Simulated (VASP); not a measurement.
Wanted: the native input for a VASP 6.6.1 run.

| Property | Result |
| --- | --- |
| Task | single point |
| Functional | PBE |
| Potentials or basis | VASP PAW PBE potentials, release 64 (H, C, N) |
| Cutoff | 520 eV |
| k mesh | 3 × 3 × 1 |
| Occupations | gaussian, width 0.02 eV |
| Spin | no spin polarisation |
| Dipole correction | no |
| Further INCAR settings | ALGO = Normal; EDIFF = 1e-06; NBANDS = 56; NELMDL = -8 |

The structure of H7C16N lies in POSCAR:

```
H7C16N
1.0
    5.0487420000      0.0000000000      0.0000000000
    2.5243710000      4.3723390000      0.0000000000
    0.0000000000      0.0000000000     16.6764260000
H C N
7 16 1
Direct
    0.1666667000      0.1666667000      0.0599649000
    0.6666667000      0.1666667000      0.0599649000
    0.1666667000      0.6666667000      0.0599649000
    0.6666667000      0.6666667000      0.0599649000
    0.3225524276      0.2154328962      0.3856479813
    0.4618129483     -0.1769746293      0.3857065967
    0.7149736423     -0.0378918765      0.3857599771
    0.1666667000      0.1666667000      0.1259263000
    0.6666667000      0.1666667000      0.1259263000
    0.1666667000      0.6666667000      0.1259263000
    0.6666667000      0.6666667000      0.1259263000
   -0.1666667000      0.3333333000      0.1568253000
    0.3333333000      0.3333333000      0.1568253000
   -0.1666667000      0.8333333000      0.1568253000
    0.3333333000      0.8333333000      0.1568253000
   -0.1666254531      0.3334157722      0.2627617386
    0.3320693596      0.3369305785      0.2505617969
   -0.1630913676      0.8311227535      0.2505763991
    0.3311122892      0.8320945036      0.2505718690
    0.0006734012     -0.0030516224      0.2771265672
    0.5000287746      0.0000649853      0.2783957809
    0.0025590522      0.5007182069      0.2772338392
    0.4969019019      0.5025488290      0.2771529472
    0.4998537547      0.0001734532      0.3680297677
```

These files were run (other wordings do the same):

INCAR

```
PREC     = Accurate       # precision mode
ENCUT    = 520            # plane-wave cutoff, eV
EDIFF    = 1E-6           # SCF threshold, eV
ISMEAR   = 0              # smearing method
SIGMA    = 0.02           # smearing width, eV
LREAL    = F              # projectors in reciprocal space
LASPH    = T              # aspherical terms in the spheres
NELM     = 120            # most SCF steps
ALGO     = Normal         # electronic algorithm
ISIF     = 2              # what is computed and relaxed
LWAVE    = F              # write WAVECAR
LCHARG   = T              # write CHGCAR
GGA      = PE             # functional
LELF     = T              # ELF
LVHAR    = T            
NBANDS   = 56             # bands
GGA_COMPAT= F            
NELMDL   = -8
```

KPOINTS

```
Automatic mesh
0
Gamma
  3 3 1
```

Potentials or basis: VASP PAW PBE potentials, release 64 (H, C, N).

Run with:

```console
$ cat potpaw_PBE.64/H/POTCAR potpaw_PBE.64/C/POTCAR potpaw_PBE.64/N/POTCAR > POTCAR
$ mpirun -np 1 vasp_std > vasp.out
```

Results of the run:

```
Largest force          : 1.670 eV/Å
Band gap on the k mesh : zero (bands 38 and 39 overlap by 0.13 eV)
```

Caveat: the k points lie up to 0.48 Å⁻¹ apart; there is no dipole correction, which matters where the two faces differ.

Wall time 4.4 min on 1 thread of Oxide Virtual Turin-like Processor, on a shared host, peak memory 0.45 GiB.
